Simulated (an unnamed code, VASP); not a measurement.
**GaN: VASP beside the unnamed code**

```
Ga N
1.0
     3.17625    0.00000    0.00000
    -1.58812    2.75071    0.00000
     0.00000    0.00000    5.17276
Ga N
2 2
Direct
  0.33333 0.66667 0.99915
  0.66667 0.33333 0.49915
  0.33333 0.66667 0.37585
  0.66667 0.33333 0.87585
```

Alike in both runs: functional r2SCAN; dispersion rVV10; k mesh 6 × 6 × 4; no spin polarisation.

The unnamed code relaxed the structure, and its values are those at the end. VASP's run is a single point on that final structure, the one shown.

|  | VASP | unnamed code |
| --- | --- | --- |
| version | VASP 6.6.1 | unnamed code |
| potentials or method | VASP PAW PBE potentials, release 64 (Ga_d, N_h), cutoff 1460 eV | plane waves, PAW |
| occupations | gaussian, width 0.01 eV | fixed |
| valence electrons in the cell | 36 | 36 |

|  | VASP | unnamed code | unnamed code less VASP |
| --- | --- | --- | --- |
| pressure (GPa) | 1.1 | 0.0 | -1.10 |

VASP's potentials were made for PBE, not for r2SCAN.
